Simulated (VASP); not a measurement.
## Mg3NiSe4: single point with r2SCAN

Crystal: Mg3NiSe4.

```
CELL_PARAMETERS angstrom
3.82639 -5.41274 0.00000
3.82639 5.41274 0.00000
0.00000 0.00000 3.82473
ATOMIC_POSITIONS crystal
Mg 0.00000 0.50000 0.00000
Mg 0.50000 0.00000 0.00000
Mg 0.50000 0.50000 0.50000
Ni 0.00000 0.00000 0.50000
Se 0.76784 0.76784 0.00000
Se 0.75510 0.24490 0.50000
Se 0.23216 0.23216 0.00000
Se 0.24490 0.75510 0.50000
```

```yaml
Program: VASP 6.6.1
Task: single point
Functional: r2SCAN
Potentials_or_basis: VASP PAW PBE potentials, release 64 (Mg, Ni, Se)
Cutoff: 660 eV
k_mesh: 6 × 6 × 10
Occupations: gaussian, width 0.1 eV
Spin: collinear spin, ferromagnetic start
Starting_moments: "[0.0, 0.0, 0.0, 2.0, 0.0, 0.0, 0.0, 0.0] μB"
Dipole_correction: no
Further_INCAR_settings: ALGO = Normal; EDIFF = 1e-06; NBANDS = 34
```

```yaml
Pressure: -1.1 GPa
Largest_force: 0.242 eV/Å
Band_gap_on_the_k_mesh: 0.57 eV (least direct gap 0.71 eV)
Net_moment: 2.00 μB per cell
Site_moments: Mg -0.00, +0.03 (each value once); Ni +1.43; Se +0.11, +0.05 (each value once) μB
Valence_electrons_inside_the_program's_atomic_spheres: Mg 0.28, 0.26 (each value once); Ni 8.81; Se 3.96, 4.00 (each value once)
```

Forces in eV/Å, atoms in the order of the input:
```
Mg   0.000  0.000  0.000
Mg   0.000  0.000  0.000
Mg   0.000  0.000  0.000
Ni   0.000  0.000  0.000
Se  -0.242  0.000  0.000
Se   0.000  0.128  0.000
Se   0.242  0.000  0.000
Se   0.000 -0.128  0.000
```

Stress tensor (GPa, compression positive):
```
-1.13  0.00  0.00
 0.00 -1.20  0.00
 0.00  0.00 -1.08
```

Levels at points of the mesh, in eV from the valence-band top:
Spin up:
| k point | band 17 | band 18 | band 19 | band 20 | band 21 | band 22 | band 23 | band 24 | band 25 | band 26 |
| --- | --- | --- | --- | --- | --- | --- | --- | --- | --- | --- |
| (0.00, 0.00, 0.00) | -0.32 | -0.32 | -0.31 | -0.06 | -0.06 | 1.88 | 3.20 | 4.30 | 4.31 | 4.62 |
| (0.50, 0.00, 0.00) | -1.15 | -0.62 | -0.57 | -0.18 | -0.03 | 3.72 | 3.93 | 4.69 | 4.70 | 6.47 |
| (0.50, 0.50, 0.00) | -1.37 | -1.16 | -1.16 | -0.92 | -0.10 | 4.17 | 4.54 | 5.25 | 5.26 | 5.44 |
| (0.00, 0.00, 0.50) | -2.35 | -2.07 | -1.83 | -0.96 | -0.14 | 4.60 | 4.96 | 5.07 | 5.32 | 7.20 |
| (0.50, 0.00, 0.50) | -1.77 | -1.76 | -1.68 | -1.05 | -0.82 | 3.48 | 3.73 | 4.00 | 4.10 | 6.60 |
| (0.50, 0.50, 0.50) | -2.16 | -0.85 | -0.77 | -0.09 | -0.06 | 1.63 | 2.28 | 4.19 | 4.32 | 4.63 |
Spin down:
```
           k point  band 15  band 16  band 17  band 18  band 19  band 20  band 21  band 22  band 23  band 24
(0.00, 0.00, 0.00)    -0.74    -0.62    -0.20    -0.19    -0.18     1.64     1.71     2.10     3.28     4.34
(0.50, 0.00, 0.00)    -1.49    -0.93    -0.76    -0.50    -0.45     1.42     1.60     3.90     4.02     4.76
(0.50, 0.50, 0.00)    -1.33    -1.19    -0.96    -0.89    -0.84     0.76     1.68     4.42     4.61     5.37
(0.00, 0.00, 0.50)    -1.67    -1.64    -1.58    -1.23    -0.90     0.57     1.76     4.90     5.00     5.18
(0.50, 0.00, 0.50)    -1.68    -1.58    -1.56    -1.42    -1.25     1.22     1.22     3.75     3.87     4.05
(0.50, 0.50, 0.50)    -1.85    -1.65    -1.41    -0.73    -0.64     1.72     1.78     1.87     2.31     4.30
```

It took 21 min on 4 MPI ranks on AMD EPYC 7R43 64-Core Processor (Zen 3), on a shared host, peak memory 1.1 GiB a rank.

Caveat: the PAW data sets were made with another functional, which shifts forces and pressure a little; a cell with one magnetic atom can't hold antiferromagnetic order, which such compounds often take. A k mesh can miss the band edges.
